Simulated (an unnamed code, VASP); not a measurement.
**Au: VASP beside the unnamed code**

```
Au
1.0
     2.90000    0.00000    0.00000
    -1.45000    2.51147    0.00000
     0.00000    0.00000    4.88000
Au
2
Direct
  0.33333 0.66667 0.75000
  0.66667 0.33333 0.25000
```

Alike in both runs: task electric field gradients; functional PBE; k mesh 17 × 17 × 9; occupations fermi-dirac, width 0.02 eV; no spin polarisation.

```csv
,VASP,unnamed code
version,VASP 6.6.1,unnamed code
potentials or method,"VASP PAW PBE potentials, release 64 (Au)","plane-wave PAW, scalar-relativistic"
plane-wave cutoff (eV),400,420
valence electrons in the cell,22,38
```

|  | VASP | unnamed code | unnamed code less VASP |
| --- | --- | --- | --- |
| pressure (GPa) | 1.5 | 1.7 | +0.21 |
| traceless stress, the component that is largest in VASP (GPa) | 0.15 | 0.14 | -0.009 |
| size of Vzz on the site where it differs most (V/Å²) | 20.9 | 10.6 | -10.24 |

VASP's potentials hold 22 valence electrons a cell and the unnamed code's 38, so a difference there can come from the potentials and not from the codes.

Neither program's run includes spin-orbit coupling.

Time and hardware:

- unnamed code: 16 s of wall time on 1 thread of an Intel Xeon at 2.5 GHz (Skylake/Cascade Lake), started by `dft run input.yaml --threads 1 --pin off --max-ram 3072MiB --backend cpu --events-out ev --progress --plain --runs-dir out`.

Each time is that of a single run on a shared host, so it is rough. A run may also have computed things that aren't shown. The unnamed code was a development build.
